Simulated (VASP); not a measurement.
# ZrSe2 in VASP: single point with PBE+D3(BJ)

Aim: the single point of ZrSe2 with PBE+D3(BJ).

All numbers are computed with VASP 6.6.1; they aren't measurements. Logs are shortened: lines on timing, memory, paths and dates and some standing lists are left out, and cuts for length are marked.

### Step 1. The cell of the first run

The cell holds a slab with vacuum, 6 atoms: a = 3.755 Å, b = 3.755 Å, c = 23.875 Å, α = 90.00°, β = 90.00°, γ = 120.00°.

### Step 2. Single point, PBE+D3(BJ)

INCAR reads:

```
SYSTEM = ZrSe2
  PREC = Accurate
  ENCUT = 400
  EDIFF = 1E-6
  ISMEAR = 0
  SIGMA = 0.05
  LREAL = .FALSE.
  LASPH = .TRUE.
  NELM = 120
  ALGO = Normal
  ISIF = 2
  LWAVE = .FALSE.
  LCHARG = .FALSE.
  LDIPOL = .TRUE.
  IDIPOL = 3
  DIPOL = 0.5 0.5 0.397
  GGA = PE
  IVDW = 12
  NBANDS = 33
  ISYM = 0
  GGA_COMPAT = .FALSE.
  NELMDL = -8
```

KPOINTS reads:

```
Automatic mesh
0
G
  9 9 1
  0 0 0
```

POSCAR reads:

```
ZrSe2
1.0
    3.7546337894      0.0000000000      0.0000000000
   -1.8773168947      3.2516082435      0.0000000000
    0.0000000000      0.0000000000     23.8752118018
Zr Se
2 4
Direct
    0.0000000000      0.0000000000      0.2552355556
    0.0000000000      1.0000000000      0.5378552851
    0.3333333333      0.6666666667      0.3219911080
    0.6666666667      0.3333333333      0.1884800033
    0.3333333333      1.6666666667      0.6046108375
    0.6666666667      1.3333333333      0.4710997328
```

Potentials or basis: VASP PAW PBE potentials, release 64 (Zr_sv, Se).

The run is started by

```console
cat potpaw_PBE.64/Zr_sv/POTCAR potpaw_PBE.64/Se/POTCAR > POTCAR
mpirun -np 1 vasp_std > vasp.out
```

OUTCAR:

```text
SYSTEM = ZrSe2
   PREC = Accurate
   ENCUT = 400
   EDIFF = 1E-6
   ISMEAR = 0
   LREAL = .FALSE.
   LASPH = .TRUE.
   NELM = 120
   ISIF = 2
   GGA = PE
   IVDW = 12
   ISYM = 0
   NELMDL = -8
 IVDW          = 12

 ion  position               nearest neighbor table
   1  0.000  0.000  0.255-   4 2.69   4 2.69   4 2.69   3 2.69   3 2.69   3 2.69
   2  0.000  0.000  0.538-   6 2.69   6 2.69   6 2.69   5 2.69   5 2.69   5 2.69
   3  0.333  0.667  0.322-   1 2.69   1 2.69   1 2.69
   4  0.667  0.333  0.188-   1 2.69   1 2.69   1 2.69
   5  0.333  0.667  0.605-   2 2.69   2 2.69   2 2.69
   6  0.667  0.333  0.471-   2 2.69   2 2.69   2 2.69

IMPORTANT INFORMATION: All symmetrisations will be switched off!
NOSYMM: (Re-)initialisation of all symmetry stuff for point group C_1.

----------------------------------------------------------------------------------------

                                     Primitive cell

  volume of cell :     291.4829

  direct lattice vectors                    reciprocal lattice vectors
     3.754633789  0.000000000  0.000000000     0.266337559  0.153770062  0.000000000
    -1.877316895  3.251608244  0.000000000     0.000000000  0.307540123  0.000000000
     0.000000000  0.000000000 23.875211802     0.000000000  0.000000000  0.041884445

  length of vectors
     3.754633789  3.754633789 23.875211802     0.307540123  0.307540123  0.041884445

  position of ions in fractional coordinates (direct lattice)
     0.000000000  0.000000000  0.255235556
     0.000000000  0.000000000  0.537855285
     0.333333333  0.666666667  0.321991108
     0.666666667  0.333333333  0.188480003
     0.333333333  0.666666667  0.604610837
     0.666666667  0.333333333  0.471099733

  ion indices of the primitive-cell ions
   primitive index   ion index
                 1           1
                 2           2
                 3           3
                 4           4
                 5           5
                 6           6

----------------------------------------------------------------------------------------

 KPOINTS: Automatic mesh

Automatic generation of k-mesh.
 Grid dimensions read from file:
 generate k-points for:    9    9    1

 Generating k-lattice:

  Cartesian coordinates                     Fractional coordinates (reciprocal lattice)
     0.029593062  0.017085562  0.000000000     0.111111111 -0.000000000  0.000000000
     0.000000000  0.034171125  0.000000000     0.000000000  0.111111111  0.000000000
     0.000000000  0.000000000  0.041884445     0.000000000  0.000000000  1.000000000

  Length of vectors
     0.034171125  0.034171125  0.041884445

  Shift w.r.t. Gamma in fractional coordinates (k-lattice)
     0.000000000  0.000000000  0.000000000

 Subroutine IBZKPT returns following result:
 ===========================================

 Found     41 irreducible k-points:

 Following reciprocal coordinates:
            Coordinates               Weight
  0.000000  0.000000  0.000000      1.000000
  0.111111 -0.000000  0.000000      2.000000
  0.000000  0.111111  0.000000      2.000000
 -0.111111  0.111111  0.000000      2.000000
  0.222222  0.000000  0.000000      2.000000
  0.000000  0.222222  0.000000      2.000000
[... 16 lines left out ...]
  0.333333  0.111111  0.000000      2.000000
 -0.111111  0.444444  0.000000      2.000000
 [... further k-points ...]
   k-points           NKPTS =     41   k-points in BZ     NKDIM =     41   number of bands    NBANDS=     33
   number of dos      NEDOS =    301   number of ions     NIONS =      6
   total plane-waves  NPLWV =  92160
   dimension x,y,z NGX =    24 NGY =   24 NGZ =  160
   dimension x,y,z NGXF=    48 NGYF=   48 NGZF=  320
   ions per type =               2   4
   NGX,Y,Z   is equivalent  to a cutoff of  10.63, 10.63, 11.14 a.u.
   NGXF,Y,Z  is equivalent  to a cutoff of  21.25, 21.25, 22.28 a.u.
 SYSTEM =  ZrSe2
   PREC   = accura    normal or accurate (medium, high low for compatibility)
   ISTART =      0    job   : 0-new  1-cont  2-samecut
   ICHARG =      2    charge: 1-file 2-atom 10-const
   ISPIN  =      1    spin polarized calculation?
   LNONCOLLINEAR =      F non collinear calculations
   LSORBIT =      F    spin-orbit coupling
   LASPH  =      T    aspherical Exc in radial PAW
   ENCUT  =  400.0 eV  29.40 Ry    5.42 a.u.   6.12  6.12 38.93*2*pi/ulx,y,z
   NELM   =    120;   NELMIN=  2; NELMDL= -8     # of ELM steps
   EDIFF  = 0.1E-05   stopping-criterion for ELM
   LREAL  =      F    real-space projection
   EDIFFG = 0.1E-04   stopping-criterion for IOM
   NSW    =      0    number of steps for IOM
   IBRION =     -1    ionic relax: 0-MD 1-quasi-New 2-CG
   NFREE  =      0    steps in history (QN), initial steepest desc. (CG)
   ISIF   =      2    stress and relaxation
   ISYM   =      0    0-nonsym 1-usesym 2-fastsym
   POTIM  = 0.5000    time-step for ionic-motion
   TEBEG  =    0.0;   TEEND  =   0.0 temperature during run
   PSTRESS=    0.0 pullay stress
   NELECT =      48.0000    total number of electrons
   NUPDOWN=      -1.0000    fix difference up-down
   EMIN   =  10.00;   EMAX   =-10.00  energy-range for DOS
   EFERMI =   0.00;   METHOD = LEGACY
   ISMEAR =     0;   SIGMA  =   0.05  broadening in eV -4-tet -1-fermi 0-gaus
   EFERMI_NEDOS =   21; number of points for ismear=-14 and -15
   IALGO  =     38    algorithm
   IMIX   =      4    mixing-type and parameters
     AMIX     =   0.40;   BMIX     =  1.00
     AMIX_MAG =   1.60;   BMIX_MAG =  1.00
  volume/ion in A,a.u.               =      48.58       327.84
  Fermi-wavevector in a.u.,A,eV,Ry     =   0.897327  1.695703 10.955361  0.805196
  Thomas-Fermi vector in A             =   2.019898
   LORBIT       =      0    0 simple, 1 ext, 2 COOP (PROOUT), +10 PAW based schemes
   GGA     = PE    functional components
   LHFCALC =     F    Hartree Fock is set to
   AEXX    =    0.0000 exact exchange contribution
   IVDW    =    12    specifies the selected vdW correction
   LEPSILON=     F    determine dielectric tensor
   LRPA    =     F    only Hartree local field effects (RPA)
 non-spin polarized calculation
 Gauss-broadening in eV      SIGMA  =   0.05
  energy-cutoff  :      400.00
  volume of cell :      291.48
 maximum number of plane-waves:      5352
   NGX = 13   NGY = 13   NGZ = 77

 dipolmoment           0.000000      0.000000      0.000005 electrons x Angstroem

 number of electron      48.0000003 magnetization

 dipolmoment           0.000000      0.000000     -0.000002 electrons x Angstroem

 Free energy of the ion-electron system (eV)
  ---------------------------------------------------
  ext. energy  EPLUGINS =         0.00000000
  ---------------------------------------------------
  free energy    TOTEN  =       -39.17312982 eV

  energy without entropy =      -39.17312980  energy(sigma->0) =      -39.17312981

 E-fermi :  -0.1674     XC(G=0):  -5.4624

 val. band max:       -0.3376979335   @ k =   0.0000   0.0000   0.0000
 cond. band min:       0.0103552782   @ k =  -0.4444   0.4444   0.0000
 fundamental gap:      0.3480532117
 Fermi energy:        -0.1674493784

 k-point     1 :       0.0000    0.0000    0.0000
  band No.  band energies     occupation
      1     -49.7953      2.00000
      2     -49.7953      2.00000
      3     -27.8434      2.00000
      4     -27.8433      2.00000
      5     -27.7280      2.00000
      6     -27.7280      2.00000
[... 25 lines left out ...]
     32       4.0825      0.00000
     33       4.1660      0.00000

 k-point     2 :       0.1111   -0.0000    0.0000
  band No.  band energies     occupation
      1     -49.7937      2.00000
      2     -49.7937      2.00000
      3     -27.8378      2.00000
      4     -27.8378      2.00000
      5     -27.7518      2.00000
      6     -27.7518      2.00000
[... 25 lines left out ...]
     32       3.5206      0.00000
     33       4.0060      0.00000

 k-point     3 :       0.0000    0.1111    0.0000
  band No.  band energies     occupation
      1     -49.7937      2.00000
      2     -49.7937      2.00000
      3     -27.8378      2.00000
      4     -27.8378      2.00000
      5     -27.7518      2.00000
      6     -27.7518      2.00000
[... 25 lines left out ...]
     32       3.5206      0.00000
     33       4.0720      0.00000

 k-point     4 :      -0.1111    0.1111    0.0000
  band No.  band energies     occupation
      1     -49.7937      2.00000
      2     -49.7937      2.00000
      3     -27.8378      2.00000
      4     -27.8378      2.00000
      5     -27.7518      2.00000
      6     -27.7518      2.00000
[... 25 lines left out ...]
     32       3.5206      0.00000
     33       3.9975      0.00000

 k-point     5 :       0.2222    0.0000    0.0000
  band No.  band energies     occupation
      1     -49.7896      2.00000
      2     -49.7896      2.00000
      3     -27.8247      2.00000
      4     -27.8247      2.00000
      5     -27.8104      2.00000
      6     -27.8104      2.00000
[... 604 lines left out ...]
 k-point    22 :       0.3333   -0.1111    0.0000
  band No.  band energies     occupation
      1     -49.7865      2.00000
      2     -49.7865      2.00000
      3     -27.8498      2.00000
      4     -27.8498      2.00000
      5     -27.8128      2.00000
      6     -27.8127      2.00000
[... 25 lines left out ...]
     32       3.5680      0.00000
     33       3.8293      0.00000

 k-point    23 :       0.3333    0.1111    0.0000
  band No.  band energies     occupation
      1     -49.7826      2.00000
      2     -49.7826      2.00000
      3     -27.9000      2.00000
      4     -27.9000      2.00000
      5     -27.7993      2.00000
      6     -27.7993      2.00000
[... 25 lines left out ...]
     32       3.8339      0.00000
     33       4.5016      0.00000

 k-point    24 :      -0.1111    0.4444    0.0000
  band No.  band energies     occupation
      1     -49.7826      2.00000
      2     -49.7826      2.00000
      3     -27.9000      2.00000
      4     -27.9000      2.00000
      5     -27.7993      2.00000
      6     -27.7993      2.00000
[... 25 lines left out ...]
     32       3.8339      0.00000
     33       4.5017      0.00000

 [... further k-points ...]

------------------------ aborting loop because EDIFF is reached ----------------------------------------

 vacuum level on the upper side and lower side of the slab       (xc-potential included)        -0.123        -0.122

 Edisp (eV)   -1.88129

 E8    (eV) :    -0.8729

  FORCE on cell =-STRESS in cart. coord.  units (eV):
  Direction    XX          YY          ZZ          XY          YZ          ZX
  --------------------------------------------------------------------------------------
  -------------------------------------------------------------------------------------
  Total      -0.17981    -0.17980    -0.71803     0.00000    -0.00000     0.00000
  in kB      -0.98833    -0.98832    -3.94675     0.00001    -0.00000     0.00000
  external pressure =       -1.97 kB  Pullay stress =        0.00 kB

 VOLUME and BASIS-vectors are now :
 -----------------------------------------------------------------------------
  energy-cutoff  :      400.00
  volume of cell :      291.48
      direct lattice vectors                 reciprocal lattice vectors
     3.754633789  0.000000000  0.000000000     0.266337559  0.153770062  0.000000000
    -1.877316895  3.251608244  0.000000000     0.000000000  0.307540123  0.000000000
     0.000000000  0.000000000 23.875211802     0.000000000  0.000000000  0.041884445

 POSITION                                       TOTAL-FORCE (eV/Angst)
 -----------------------------------------------------------------------------------
      0.00000      0.00000      6.09380         0.000000     -0.000000      0.050686
      0.00000      0.00000     12.84141         0.000000     -0.000000     -0.050693
     -0.00000      2.16774      7.68761         0.000000      0.000000      0.109766
      1.87732      1.08387      4.50000        -0.000000      0.000000     -0.012144
     -0.00000      2.16774     14.43521        -0.000000     -0.000000      0.012118
      1.87732      1.08387     11.24761        -0.000000     -0.000000     -0.109733
 -----------------------------------------------------------------------------------
    total drift:                               -0.000000      0.000000     -0.000007

  FREE ENERGIE OF THE ION-ELECTRON SYSTEM (eV)
  ---------------------------------------------------
  free  energy   TOTEN  =       -41.0544187272 eV

  energy  without entropy=      -41.0544187140  energy(sigma->0) =      -41.05441872

 vacuum level on the upper side and lower side of the slab         5.080         5.081
```

Wall time 8.2 min (1 thread of Oxide Virtual Turin-like, shared host); peak memory 0.4 GiB.

Results:

- Free energy: -41.0544 eV
- Largest force: 0.110 eV/Å
- Band gap on the k mesh: 0.35 eV (least direct gap 1.08 eV)
- Dispersion energy per atom: -0.314 eV

Forces in eV/Å, atoms in the order of the input:
```
Zr   0.000  0.000  0.051
Zr   0.000  0.000 -0.051
Se   0.000  0.000  0.110
Se   0.000  0.000 -0.012
Se   0.000  0.000  0.012
Se   0.000  0.000 -0.110
```

Caveat: semilocal functionals underestimate gaps, and a narrow one can read as zero.
